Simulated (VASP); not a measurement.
TbC4, 5 atoms in the cell. The structure is hexagonal, space group P6/mmm (No. 191). Conventional cell: a = 4.653 Å, b = 4.653 Å, c = 6.243 Å, α = 90.00°, β = 90.00°, γ = 120.00°. Within 3.6 Å of Tb (site symmetry 6/mmm) lie 12 C at 2.76 Å. Within 1.7 Å of C (site symmetry 3m) lie 1 C at 1.26 Å. The cell was generated, and may not be a known phase.

* Program: VASP 6.6.1
* Task: relaxation of cell and atoms
* Functional: PBE
* Potentials or basis: VASP PAW PBE potentials, release 64 (Tb_3, C), 4f in core
* Cutoff: 600 eV
* k mesh: 12 × 12 × 6
* Occupations: gaussian, width 0.1 eV
* Spin: no spin polarisation
* Dipole correction: no
* Further INCAR settings: ALGO = Normal; EDIFF = 1e-07; IBRION = 2; EDIFFG = -0.01; NSW = 100; ISIF = 3

Potentials or basis: VASP PAW PBE potentials, release 64 (Tb_3, C), 4f in core.

The run is started by

```sh
$ cat potpaw_PBE.64/Tb_3/POTCAR potpaw_PBE.64/C/POTCAR > POTCAR
$ mpirun -np 1 vasp_std > vasp.out
```

Hardware: 1 thread of Intel(R) Xeon(R) 6975P-C (Granite Rapids), on a shared host.

Question: How long does it take, and how much memory?

Answer: Wall time 5 min on 1 thread of Intel(R) Xeon(R) 6975P-C (Granite Rapids) (shared host), peak memory 0.4 GiB. Counts: scf iterations 45, k points 76, ion steps 5.
